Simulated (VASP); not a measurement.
# YN: single point with PBEsol

Crystal: YN.

```
CELL_PARAMETERS angstrom
-2.04652 -3.54467 4.99471
-2.04652 -3.54467 -4.99471
6.13955 -3.54467 0.00000
ATOMIC_POSITIONS crystal
Y 0.87122 0.12315 0.32043
Y 0.61363 0.86683 0.83155
Y 0.39493 0.62548 0.30757
Y 0.12092 0.38432 0.84305
Y 0.63537 0.37068 0.67972
Y 0.37959 0.13469 0.14845
Y 0.14749 0.90714 0.67040
Y 0.86488 0.61859 0.15017
N 0.60849 0.38169 0.29477
N 0.39768 0.13131 0.84751
N 0.15841 0.88419 0.31999
N 0.95184 0.66196 0.84647
N 0.87866 0.15693 0.67240
N 0.63190 0.88301 0.16305
N 0.37469 0.64145 0.66871
N 0.10860 0.38428 0.16726
```

This cell differs from its parent crystal: dynamics (nvt langevin) at 1200 K, volume x 1.04, from the last frame before.

| Item | Value |
| --- | --- |
| Program | VASP 6.6.1 |
| Task | single point |
| Functional | PBEsol |
| Potentials or basis | VASP PAW PBE potentials, release 64 (Y_sv, N) |
| Cutoff | 520 eV |
| k mesh | 2 × 2 × 2, shifted |
| Occupations | fermi-dirac, width 0.1034 eV |
| Spin | no spin polarisation |

The pressure is -5.9 GPa. The largest force is 2.795 eV/Å. The band gap on the k mesh is 1.39 eV, direct.

Forces in eV/Å, atoms in the order of the input:
```
Y   -0.061 -0.895  0.298
Y   -0.778 -1.551  0.046
Y    1.886 -0.014 -2.063
Y   -1.340 -0.850 -0.176
Y   -0.858  0.397 -0.484
Y    2.313 -0.021  0.267
Y   -0.625  1.368  0.789
Y   -0.022 -2.592  0.809
N    0.856 -1.053  0.770
N   -1.974  0.795 -0.057
N    0.889  0.519 -1.070
N    0.635  2.311 -1.338
N    0.019  0.924  0.189
N   -0.538  0.538  0.348
N   -0.198 -0.180  1.079
N   -0.205  0.306  0.592
```

Stress tensor (GPa, compression positive):
```
-5.27 -0.32 -0.38
-0.32 -5.08  0.03
-0.38  0.03 -7.29
```

Levels at points of the mesh, in eV from the valence-band top:
```tsv
k point	band 60	band 61	band 62	band 63	band 64	band 65	band 66	band 67	band 68	band 69
(0.25, 0.25, 0.25)	-0.70	-0.61	-0.54	-0.11	-0.04	1.45	2.25	2.73	2.81	3.02
```

It took 4.6 min on 1 thread of Intel(R) Xeon(R) Platinum 8259CL CPU @ 2.50GHz (Skylake/Cascade Lake), on a shared host, peak memory 0.37 GiB.

Caveat: the PAW data sets were made with another functional, which shifts forces and pressure a little. A k mesh can miss the band edges.
